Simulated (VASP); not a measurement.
Set up this calculation in VASP 6.6.1, as the native input.

```
Task                   : single point
Functional             : PBE
Potentials or basis    : VASP PAW PBE potentials, release 64 (Ge_d, Sb, O)
Cutoff                 : 600 eV
k mesh                 : 8 × 8 × 8
Occupations            : gaussian, width 0.1 eV
Spin                   : no spin polarisation
Dipole correction      : no
Further INCAR settings : ALGO = Normal; EDIFF = 1e-06; NBANDS = 45
```

The structure of Ge4Sb2O lies in POSCAR:

```
Ge4Sb2O
1.0
   -3.1107564401      3.1107564401      4.1165037996
    3.1107564401     -3.1107564401      4.1165037996
    3.1107564401      3.1107564401     -4.1165037996
Ge Sb O
4 2 1
Direct
    0.2424825795      0.2424825795      0.4849651590
    0.7575174205      0.7575174205      0.5150348410
    0.2424825795      0.7575174205      0.0000000000
    0.7575174205      0.2424825795      0.0000000000
    0.2500000000      0.7500000000      0.5000000000
    0.7500000000      0.2500000000      0.5000000000
    0.0000000000      0.0000000000      0.0000000000
```

The cell was built from a structure type or drawn by symmetry, and may not be a known phase.

The input as run:

INCAR

```
SYSTEM = Ge4Sb2O
ALGO     = Normal         ! electronic algorithm
EDIFF    = 1E-6           ! SCF threshold, eV
ENCUT    = 600            ! plane-wave cutoff, eV
GGA      = PE             ! functional
GGA_COMPAT= .False.      
ISIF     = 2              ! what is computed and relaxed
ISMEAR   = 0              ! smearing method
LASPH    = .True.         ! aspherical terms in the spheres
LCHARG   = .True.         ! write CHGCAR
LELF     = .True.         ! ELF
LREAL    = .False.        ! projectors in reciprocal space
LVHAR    = .True.       
LWAVE    = .False.        ! write WAVECAR
NBANDS   = 45             ! bands
NELM     = 120            ! most SCF steps
PREC     = Accurate       ! precision mode
SIGMA    = 0.1            ! smearing width, eV
```

KPOINTS

```
k-points
0
Gamma
  8 8 8
  0 0 0
```

Potentials or basis: VASP PAW PBE potentials, release 64 (Ge_d, Sb, O).

Command:

```sh
$ cat potpaw_PBE.64/Ge_d/POTCAR potpaw_PBE.64/Sb/POTCAR potpaw_PBE.64/O/POTCAR > POTCAR
$ mpirun -np 1 vasp_std > vasp.out
```

It gave:

```
Pressure               : 0.0 GPa
Largest force          : 0.023 eV/Å
Band gap on the k mesh : zero (bands 36 and 37 overlap by 0.95 eV)
```

Caveat: spin-orbit coupling is left out, which moves the levels of the heavy elements.

It took 4.3 min on 1 thread of Intel(R) Xeon(R) 6975P-C (Granite Rapids), with other jobs on the host, peak memory 0.61 GiB.
